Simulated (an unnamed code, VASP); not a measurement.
Al4Si2HO9F3 in VASP and in the unnamed code

File POSCAR:

```
Al4Si2HO9F3
1.0
    8.4910112472      0.0000000000      0.0000000000
    0.0000000000      4.7216480000      0.0000000000
   -0.0038625987      0.0000000000      8.9286093279
Al Si H O F
8 4 2 18 6
Direct
    0.5829620000      0.0976200000      0.8815800000
    0.9178380000      0.0962900000      0.8809370000
    0.9205550000      0.4025460000      0.3826830000
    0.5829540000      0.4053290000      0.3791560000
    0.4170380000      0.5976200000      0.1184200000
    0.0821620000      0.5962900000      0.1190630000
    0.0794450000      0.9025460000      0.6173170000
    0.4170460000      0.9053290000      0.6208440000
    0.2508360000      0.1004940000      0.3067850000
    0.2506380000      0.3973130000      0.8106630000
    0.7491640000      0.6004940000      0.6932150000
    0.7493620000      0.8973130000      0.1893370000
    0.1669530000      0.4918130000      0.4970350000
    0.8330470000      0.9918130000      0.5029650000
    0.2520900000      0.0519500000      0.4925340000
    0.9333920000      0.0897680000      0.5029250000
    0.7475320000      0.2019080000      0.2822290000
    0.0949290000      0.2053500000      0.7629430000
    0.4081030000      0.2093280000      0.7616120000
    0.0943820000      0.2872020000      0.2562450000
    0.4080370000      0.2909370000      0.2601250000
    0.7490310000      0.2946250000      0.7824550000
    0.2505580000      0.4633020000      0.9933230000
    0.7479100000      0.5519500000      0.5074660000
    0.0666080000      0.5897680000      0.4970750000
    0.2524680000      0.7019080000      0.7177710000
    0.5918970000      0.7093280000      0.2383880000
    0.9050710000      0.7053500000      0.2370570000
    0.5919630000      0.7909370000      0.7398750000
    0.9056180000      0.7872020000      0.7437550000
    0.2509690000      0.7946250000      0.2175450000
    0.7494420000      0.9633020000      0.0066770000
    0.5583180000      0.0989630000      0.5026350000
    0.5558250000      0.4062100000      0.0004270000
    0.9445280000      0.4040500000      0.9996590000
    0.4416820000      0.5989630000      0.4973650000
    0.0554720000      0.9040500000      0.0003410000
    0.4441750000      0.9062100000      0.9995730000
```

INCAR.step1

```
PREC = Accurate
ENCUT = 520
ISMEAR = -1
SIGMA = 0.02
LREAL = Auto
LASPH = True
NELM = 100
NBANDS = 121
GGA = PE
ALGO = Normal
EDIFF = 1E-4
LWAVE = True
LCHARG = False
LUSENCCL = False
```

The input INCAR.step2:

```
PREC = Accurate
ENCUT = 520
EDIFF = 1E-8
ISMEAR = -1
SIGMA = 0.02
LREAL = Auto
LASPH = True
NELM = 100
ALGO = Normal
ISIF = 2
LWAVE = False
LCHARG = False
METAGGA = R2SCAN
LMIXTAU = True
LEFG = True
NBANDS = 121
ISTART = 1
LUSENCCL = False
```

KPOINTS

```
regular mesh
0
Gamma
  3 5 3
```

Input for the unnamed code:

```yaml
crystal:
  lattice:
    - [8.4910112472, 0.0, 0.0]
    - [0.0, 4.721648, 0.0]
    - [-0.0038625987, 0.0, 8.9286093279]
  atoms:
    - { symbol: Al, position: [0.582962, 0.09762, 0.88158] }
    - { symbol: Al, position: [0.917838, 0.09629, 0.880937] }
    - { symbol: Al, position: [0.920555, 0.402546, 0.382683] }
    - { symbol: Al, position: [0.582954, 0.405329, 0.379156] }
    - { symbol: Al, position: [0.417038, 0.59762, 0.11842] }
    - { symbol: Al, position: [0.082162, 0.59629, 0.119063] }
    - { symbol: Al, position: [0.079445, 0.902546, 0.617317] }
    - { symbol: Al, position: [0.417046, 0.905329, 0.620844] }
    - { symbol: Si, position: [0.250836, 0.100494, 0.306785] }
    - { symbol: Si, position: [0.250638, 0.397313, 0.810663] }
    - { symbol: Si, position: [0.749164, 0.600494, 0.693215] }
    - { symbol: Si, position: [0.749362, 0.897313, 0.189337] }
    - { symbol: H, position: [0.166953, 0.491813, 0.497035] }
    - { symbol: H, position: [0.833047, 0.991813, 0.502965] }
    - { symbol: O, position: [0.25209, 0.05195, 0.492534] }
    - { symbol: O, position: [0.933392, 0.089768, 0.502925] }
    - { symbol: O, position: [0.747532, 0.201908, 0.282229] }
    - { symbol: O, position: [0.094929, 0.20535, 0.762943] }
    - { symbol: O, position: [0.408103, 0.209328, 0.761612] }
    - { symbol: O, position: [0.094382, 0.287202, 0.256245] }
    - { symbol: O, position: [0.408037, 0.290937, 0.260125] }
    - { symbol: O, position: [0.749031, 0.294625, 0.782455] }
    - { symbol: O, position: [0.250558, 0.463302, 0.993323] }
    - { symbol: O, position: [0.74791, 0.55195, 0.507466] }
    - { symbol: O, position: [0.066608, 0.589768, 0.497075] }
    - { symbol: O, position: [0.252468, 0.701908, 0.717771] }
    - { symbol: O, position: [0.591897, 0.709328, 0.238388] }
    - { symbol: O, position: [0.905071, 0.70535, 0.237057] }
    - { symbol: O, position: [0.591963, 0.790937, 0.739875] }
    - { symbol: O, position: [0.905618, 0.787202, 0.743755] }
    - { symbol: O, position: [0.250969, 0.794625, 0.217545] }
    - { symbol: O, position: [0.749442, 0.963302, 0.006677] }
    - { symbol: F, position: [0.558318, 0.098963, 0.502635] }
    - { symbol: F, position: [0.555825, 0.40621, 0.000427] }
    - { symbol: F, position: [0.944528, 0.40405, 0.999659] }
    - { symbol: F, position: [0.441682, 0.598963, 0.497365] }
    - { symbol: F, position: [0.055472, 0.90405, 0.000341] }
    - { symbol: F, position: [0.444175, 0.90621, 0.999573] }
kpoints:
  mp_grid: { grid: [3, 5, 3] }
scf:
  occupations: { method: fermi_dirac, width: 0.02 }
hamiltonian:
  xc: r2scan
  pseudopotentials: { kind: paw }
output:
  forces: true
  stress: true
  populations: true
  efg:
    quadrupole_moments_barn: { Al: 0.1466, H: 0.00285783, O: -0.02558 }
    contact_densities: true
```

Alike in both runs: task electric field gradients; functional r2SCAN; k mesh 3 × 5 × 3; occupations fermi-dirac, width 0.02 eV; no spin polarisation.

|  | VASP | unnamed code |
| --- | --- | --- |
| version | VASP 6.6.1 | unnamed code |
| potentials or method | VASP PAW PBE potentials, release 64 (Al, Si, H, O, F) | plane-wave PAW, scalar-relativistic |
| plane-wave cutoff (eV) | 520 | 500 |
| valence electrons in the cell | 192 | 192 |

The unnamed code gave:

* gap on the k mesh at the Fermi level (eV): 6.21
* pressure (GPa): -6.6
* traceless stress, the component that is largest in VASP (GPa): -0.22
* rms of the force components (eV/Å): 0.115
* size of Vzz on the site where it differs most (V/Å²): 106.8

Q: What did VASP give for the same quantities?

A: gap on the k mesh at the Fermi level (eV): 6.20; pressure (GPa): -6.8; traceless stress, the component that is largest in VASP (GPa): -0.24; rms of the force components (eV/Å): 0.085; size of Vzz on the site where it differs most (V/Å²): 104.2.

VASP's potentials were made for PBE, not for r2SCAN. Atom by atom the forces differ by 0.040 eV/Å (rms over components).

How long it took:

|  | VASP | unnamed code |
| --- | --- | --- |
| wall time | not given | 95 s |
| run on | 1 MPI rank | 1 thread |
| processor | AMD EPYC 7R13 (Zen 3) | Intel Xeon 6975P-C (Granite Rapids) |
| GPUs | 1 NVIDIA H100 GPU | none |
| launch command | `mpirun -np 1 vasp_std > vasp.out` | `dft run input.yaml --threads 1 --pin off --max-ram 2560MiB --backend cpu --events-out ev --progress --plain --runs-dir out` |

Each run was timed once on a host shared with other jobs, which can slow it. A time includes anything else that the run computed. The unnamed code was a development build.
